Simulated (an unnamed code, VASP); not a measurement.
**InAs2: VASP beside the unnamed code**

```xyz
3
Lattice="1.8670 1.0779 5.6389 -1.8670 1.0779 5.6389 0.0000 -2.1558 5.6389" Properties=species:S:1:pos:R:3 pbc="T T T"
In    0.0000    0.0000    0.0000
As    0.0000    0.0000   12.6874
As    0.0000    0.0000    4.2291
```

Alike in both runs: task single point; functional PBE; k mesh 6 × 6 × 6; occupations gaussian, width 0.1 eV; no spin polarisation.

|  | VASP | unnamed code |
| --- | --- | --- |
| version | VASP 6.6.1 | unnamed code |
| potentials or method | VASP PAW PBE potentials, release 64 (In_d, As) | scalar-relativistic, plane waves, PAW |
| plane-wave cutoff (eV) | 520 | 420 |
| valence electrons in the cell | 23 | 43 |

```tsv
	VASP	unnamed code	unnamed code less VASP
gap on the k mesh at the Fermi level (eV)	none	none	-
pressure (GPa)	14.1	14.0	-0.16
traceless stress, the component that is largest in VASP (GPa)	-3.97	-3.95	+0.022
rms of the force components (eV/Å)	1.157	1.146	-0.0114
```

Atom by atom the forces differ by 0.011 eV/Å (rms over components). A gap of «none» marks a metal or a gap that the smearing closes. VASP's potentials hold 23 valence electrons a cell and the unnamed code's 43, so a difference there can come from the potentials and not from the codes.

Time and hardware:

- unnamed code: 4.4 s of wall time on 1 thread of an Intel Xeon Platinum 8259CL (Skylake/Cascade Lake), started by `dft run input.yaml --threads 1 --pin off --max-ram 2560MiB --backend cpu --events-out ev --progress --plain --runs-dir out`.

Each time is that of a single run on a host shared with other jobs, which can slow it. A time includes anything else that the run computed. The unnamed code was a development build. These times show the scale of the cost.
